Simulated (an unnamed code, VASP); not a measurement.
**WS: VASP beside the unnamed code**

Contents of INCAR:

```
  PREC = Accurate
  ENCUT = 600
  EDIFF = 1E-7
  ISMEAR = 0
  SIGMA = 0.1
  LREAL = False
  LASPH = True
  NELM = 150
  ALGO = Normal
  ISIF = 3
  LWAVE = False
  LCHARG = False
  ISPIN = 2
  MAGMOM = 1 0
  LORBIT = 11
  LMAXMIX = 4
  LDAU = True
  LDAUTYPE = 2
  LDAUL = 2 -1
  LDAUU = 6.2 0
  LDAUJ = 0 0
  LDAUPRINT = 1
  GGA = PE
  IBRION = 2
  NSW = 80
  EDIFFG = -0.01
```

Contents of KPOINTS:

```
regular mesh
0
Gamma
  12 12 12
```

POSCAR

```
WS
1.0
    0.0000000000      2.9747375280      2.9747375280
    2.9747375280      0.0000000000      2.9747375280
    2.9747375280      2.9747375280      0.0000000000
W S
1 1
Direct
    0.0000000000      0.0000000000      0.0000000000
    0.2500000000      0.2500000000      0.2500000000
```

Input for the unnamed code:

```yaml
crystal:
  lattice:
    - [0.0, 2.974737528, 2.974737528]
    - [2.974737528, 0.0, 2.974737528]
    - [2.974737528, 2.974737528, 0.0]
  atoms:
    - { symbol: W, position: [0.0, 0.0, 0.0], spin: 1.0 }
    - { symbol: S, position: [0.25, 0.25, 0.25] }
basis:
  ecutwfc: 420
kpoints:
  mp_grid: { grid: [12, 12, 12] }
hamiltonian:
  xc: pbe
  hubbard: { sites: [{ species: W, l: d, u_eff: 6.2 }] }
scf:
  occupations: { method: gaussian, width: 0.1 }
output:
  forces: true
  stress: true
  eigenvalues: true
  populations: true
  write_density: true
  write_potential: true
  elf: true
  volumetric_format: npy
magnetization:
  spin_polarized: true
relax:
  adjacent_minimum: "off"
  f_tol: 0.01
  max_steps: 60
  cell: { stress_tol: 0.05 }
```

Alike in both runs: task relaxation of cell and atoms; functional PBE; k mesh 12 × 12 × 12; occupations gaussian, width 0.1 eV; collinear spin; Hubbard terms W d U = 6.2 eV.

|  | VASP | unnamed code |
| --- | --- | --- |
| version | VASP 6.6.1 | unnamed code |
| potentials or method | VASP PAW PBE potentials, release 64 (W_sv, S) | scalar-relativistic, plane waves, PAW |
| plane-wave cutoff (eV) | 600 | 420 |
| valence electrons in the cell | 20 | 20 |

The unnamed code gave:

* gap on the k mesh at the Fermi level, each at its own relaxed structure (eV): none
* net moment per atom (μB): 2.00
* size of the moment on the site where the two differ most (μB): 2.73
* relaxed volume (Å³/atom): 26.32
* relaxed length of the cell vector where the two differ most in proportion (Å): 4.207

Estimate VASP's values.

gap on the k mesh at the Fermi level, each at its own relaxed structure (eV): none; net moment per atom (μB): 0.80; size of the moment on the site where the two differ most (μB): 1.45; relaxed volume (Å³/atom): 20.98; relaxed length of the cell vector where the two differ most in proportion (Å): 3.901.

The net moments are unlike, so the other rows may belong to different states. Site moments also hang on the region over which each program counts them. The programs project onto different local orbitals, so the same U acts differently, and such runs can settle in different states. A gap of «none» marks a metal or a gap that the smearing closes. The unnamed code's warnings: filled band counts differ across k points.

Neither program's run includes spin-orbit coupling. Noted on VASP's run: the volume moved by over 15 %.

Cost of the runs:

- unnamed code: 32 s of wall time on 1 thread of an Arm Neoverse V2, started by `dft run input.yaml --threads 1 --pin off --max-ram 2560MiB --backend cpu --events-out ev --progress --plain --runs-dir out`.

Each run was timed once on a shared host, so it is rough. The unnamed code's time covers its whole relaxation, of 2 steps. The unnamed code was a development build.
